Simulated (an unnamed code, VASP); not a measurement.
# Two plane-wave programs on Mo

```
Mo
1.0
     2.87229    0.00000    0.00000
    -1.43614    2.48747    0.00000
     0.00000    0.00000    2.68294
Mo
1
Direct
  0.00000 0.00000 0.50000
```

Change from the starting cell: strain +0.050 along x and y, +0.050 along z, atoms carried along.

Alike in both runs: task single point; functional PBEsol; k mesh 18 × 18 × 18; occupations gaussian, width 0.15 eV; no spin polarisation.

```csv
,VASP,unnamed code
version,VASP 6.6.1,unnamed code
potentials or method,"VASP PAW PBE potentials, release 64 (Mo_sv)","scalar-relativistic, plane waves, PAW"
plane-wave cutoff (eV),520,420
valence electrons in the cell,14,14
```

|  | VASP | unnamed code | unnamed code less VASP |
| --- | --- | --- | --- |
| gap on the k mesh at the Fermi level (eV) | none | none | - |
| pressure (GPa) | -26.1 | -26.4 | -0.30 |
| traceless stress, the component that is largest in VASP (GPa) | -3.23 | -3.28 | -0.046 |

VASP's potentials were made for PBE, not for PBEsol. A gap of «none» marks a metal or a gap that the smearing closes.

Time and hardware:

|  | VASP | unnamed code |
| --- | --- | --- |
| wall time | not given | 4.9 s |
| run on | 1 core | 1 thread |
| processor | Intel Xeon Platinum 8559C (Emerald Rapids) | Arm Neoverse V1 |
| launch command | `mpirun -np 1 vasp_std > vasp.out` | `dft run input.yaml --threads 1 --pin off --max-ram 2560MiB --backend cpu --events-out ev --progress --plain --runs-dir out` |

Each run was timed once on a shared host, so it is rough. A time includes anything else that the run computed. The unnamed code was a development build. These times show the scale of the cost.
